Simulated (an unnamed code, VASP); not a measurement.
**One calculation of TiAl3, two programs**

Contents of POSCAR:

```
TiAl3
1.0
   -1.9111067700      1.9111067700      4.2806687900
    1.9111067700     -1.9111067700      4.2806687900
    1.9111067700      1.9111067700     -4.2806687900
Ti Al
1 3
Direct
    0.0000000000      0.0000000000      0.0000000000
    0.5000000000      0.5000000000      0.0000000000
    0.7500000000      0.2500000000      0.5000000000
    0.2500000000      0.7500000000      0.5000000000
```

INCAR.step1

```
SYSTEM = TiAl3
PREC     = Accurate       ! precision mode
ENCUT    = 550            ! plane-wave cutoff, eV
ISMEAR   = 0              ! smearing method
SIGMA    = 0.1            ! smearing width, eV
LREAL    = .FALSE.        ! projectors in reciprocal space
LASPH    = .TRUE.         ! aspherical terms in the spheres
NELM     = 120            ! most SCF steps
GGA      = PE             ! functional
ALGO     = Normal         ! electronic algorithm
EDIFF    = 1E-5           ! SCF threshold, eV
LWAVE    = .TRUE.         ! write WAVECAR
LCHARG   = .FALSE.        ! write CHGCAR
GGA_COMPAT= .FALSE.      
IBRION   = 2              ! ionic algorithm
ISIF     = 3              ! what is computed and relaxed
EDIFFG   = -0.005         ! ionic threshold
NELMIN   = 4            
NSW      = 100            ! ionic steps
KPAR     = 4
```

Contents of INCAR.step2:

```
SYSTEM = TiAl3
PREC     = Accurate       ! precision mode
ENCUT    = 550            ! plane-wave cutoff, eV
EDIFF    = 1E-7           ! SCF threshold, eV
ISMEAR   = 0              ! smearing method
SIGMA    = 0.1            ! smearing width, eV
LREAL    = .FALSE.        ! projectors in reciprocal space
LASPH    = .TRUE.         ! aspherical terms in the spheres
NELM     = 120            ! most SCF steps
ALGO     = Normal         ! electronic algorithm
ISIF     = 3              ! what is computed and relaxed
LWAVE    = .FALSE.        ! write WAVECAR
LCHARG   = .FALSE.        ! write CHGCAR
METAGGA  = R2SCAN         ! meta-GGA
LMIXTAU  = .TRUE.       
LUSE_VDW = .TRUE.       
IVDW_NL  = 2            
BPARAM   = 11.95        
CPARAM   = 0.0093       
IBRION   = 2              ! ionic algorithm
NSW      = 100            ! ionic steps
EDIFFG   = -0.002         ! ionic threshold
ISTART   = 1            
GGA_COMPAT= .FALSE.      
NELMIN   = 4            
KPAR     = 4
```

KPOINTS

```
regular mesh
0
G
  16 16 16
  0 0 0
```

Input for the unnamed code:

```yaml
crystal:
  lattice:
    - [-1.91110677, 1.91110677, 4.28066879]
    - [1.91110677, -1.91110677, 4.28066879]
    - [1.91110677, 1.91110677, -4.28066879]
  atoms:
    - { symbol: Ti, position: [0.0, 0.0, 0.0] }
    - { symbol: Al, position: [0.5, 0.5, 0.0] }
    - { symbol: Al, position: [0.75, 0.25, 0.5] }
    - { symbol: Al, position: [0.25, 0.75, 0.5] }
basis:
  ecutwfc: 500
kpoints:
  mp_grid: { grid: [16, 16, 16] }
hamiltonian:
  xc: r2scan
  dispersion: rvv10
scf:
  occupations: { method: gaussian, width: 0.1 }
output:
  forces: true
  stress: true
  eigenvalues: true
  write_density: true
  write_potential: true
  elf: true
  volumetric_format: npy
relax:
  adjacent_minimum: "off"
  f_tol: 0.002
  max_steps: 80
  cell: { stress_tol: 0.02 }
```

Alike in both runs: task relaxation of cell and atoms; functional r2SCAN; dispersion rVV10; k mesh 16 × 16 × 16; occupations gaussian, width 0.1 eV; no spin polarisation.

|  | VASP | unnamed code |
| --- | --- | --- |
| version | VASP 6.6.1 | unnamed code |
| potentials or method | VASP PAW PBE potentials, release 64 (Ti_sv, Al) | scalar-relativistic, plane waves, PAW |
| plane-wave cutoff (eV) | 550 | 500 |
| valence electrons in the cell | 21 | 21 |

VASP gave:

| Quantity | Value |
| --- | --- |
| gap on the k mesh at the Fermi level, each at its own relaxed structure (eV) | none |
| relaxed volume (Å³/atom) | 15.57 |
| relaxed length of the cell vector where the two differ most in proportion (Å) | 5.056 |

Question: What did the unnamed code give for the same quantities?

Answer: gap on the k mesh at the Fermi level, each at its own relaxed structure (eV): none; relaxed volume (Å³/atom): 15.58; relaxed length of the cell vector where the two differ most in proportion (Å): 5.056.

VASP's potentials were made for PBE, not for r2SCAN. A gap of «none» marks a metal or a gap that the smearing closes.

How long it took:

|  | unnamed code | VASP |
| --- | --- | --- |
| wall time | 112 s | not given |
| run on | 2 threads | 4 cores (one MPI rank each) |
| processor | AMD EPYC 7R43 (Zen 3) | Intel Xeon 6975P-C (Granite Rapids) |
| launch command | `dft run input.yaml --threads 2 --pin off --max-ram 5120MiB --backend cpu --events-out ev --progress --plain --runs-dir out` | `mpirun -np 4 vasp_std > vasp.out` |

Each run was timed once on a host shared with other jobs, which can slow it. The unnamed code's time covers its whole relaxation, of 4 steps. The unnamed code was a development build.
